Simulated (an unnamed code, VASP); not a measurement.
## Na: VASP beside the unnamed code

```
CELL_PARAMETERS angstrom
3.84672 0.00000 0.00000
-1.92336 3.33136 0.00000
0.00000 0.00000 12.49623
ATOMIC_POSITIONS crystal
Na 0.00000 0.00000 0.00000
Na 0.00000 0.00000 0.50000
Na 0.33333 0.66667 0.25000
Na 0.66667 0.33333 0.75000
```

Alike in both runs: task single point; functional PBE; k mesh 11 × 11 × 3; occupations fermi-dirac, width 0.1 eV; no spin polarisation.

|  | VASP | unnamed code |
| --- | --- | --- |
| version | VASP 6.6.1 | unnamed code |
| potentials or method | VASP PAW PBE potentials, release 64 (Na_pv) | plane waves (420 eV) with PAW, scalar-relativistic |
| plane-wave cutoff (eV) | 520 | 420 |
| valence electrons in the cell | 28 | 36 |

The unnamed code gave:

| Property | Result |
| --- | --- |
| pressure (GPa) | -0.5 |
| traceless stress, the component that is largest in VASP (GPa) | 0.12 |

Question: Estimate VASP's values.

Answer: Pressure (GPa): -0.5; traceless stress, the component that is largest in VASP (GPa): 0.11.

With one functional, cell and mesh, what is left measures potentials, basis and numerics. VASP's potentials hold 28 valence electrons a cell and the unnamed code's 36, so a difference there can come from the potentials and not from the codes.

Run times:

|  | VASP | unnamed code |
| --- | --- | --- |
| wall time | not given | 5.1 s |
| run on | 1 core | 1 thread |
| processor | Intel Xeon 6975P-C (Granite Rapids) | Intel Xeon Platinum 8259CL (Skylake/Cascade Lake) |
| launch command | `mpirun -np 1 vasp_std > vasp.out` | `dft run input.yaml --threads 1 --pin off --max-ram 3584MiB --backend cpu --events-out ev --progress --plain --runs-dir out` |

Each run was timed once on a host shared with other jobs, which can slow it. A time includes anything else that the run computed. The unnamed code was a development build. These times show the scale of the cost.
